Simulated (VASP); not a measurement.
A run of VASP 6.6.1:

Contents of INCAR:

```
SYSTEM = Be
ALGO = Normal
EDIFF = 1E-7
ENCUT = 520
GGA = PE
ISIF = 2
ISMEAR = -1
LASPH = .TRUE.
LCHARG = .FALSE.
LREAL = .FALSE.
LWAVE = .FALSE.
NBANDS = 9
NELM = 60
PREC = Accurate
SIGMA = 0.06122561905347299
```

KPOINTS

```
k-points
0
G
  19 19 19
  0 0 0
```

Contents of POSCAR:

```
Be
1.0
    0.0000000000      2.4971100098      2.4971100098
    2.4971100098      0.0000000000      2.4971100098
    2.4971100098      2.4971100098      0.0000000000
Be
2
Direct
    0.0000000000      0.0000000000      0.0000000000
    0.2500000000      0.2500000000      0.2500000000
```

Potentials or basis: VASP PAW PBE potentials, release 64 (Be).

Run with:

```sh
$ cat potpaw_PBE.64/Be/POTCAR > POTCAR
$ mpirun -np 1 vasp_std > vasp.out
```

Hardware: 1 thread of Intel Xeon 8481C, on a shared host.

Task: How long does it take, and how much memory?

Result: Run time: 19 s on 1 thread of Intel Xeon 8481C, with other jobs on the host, peak memory 0.19 GiB. Counts: scf iterations 11, k points 220.
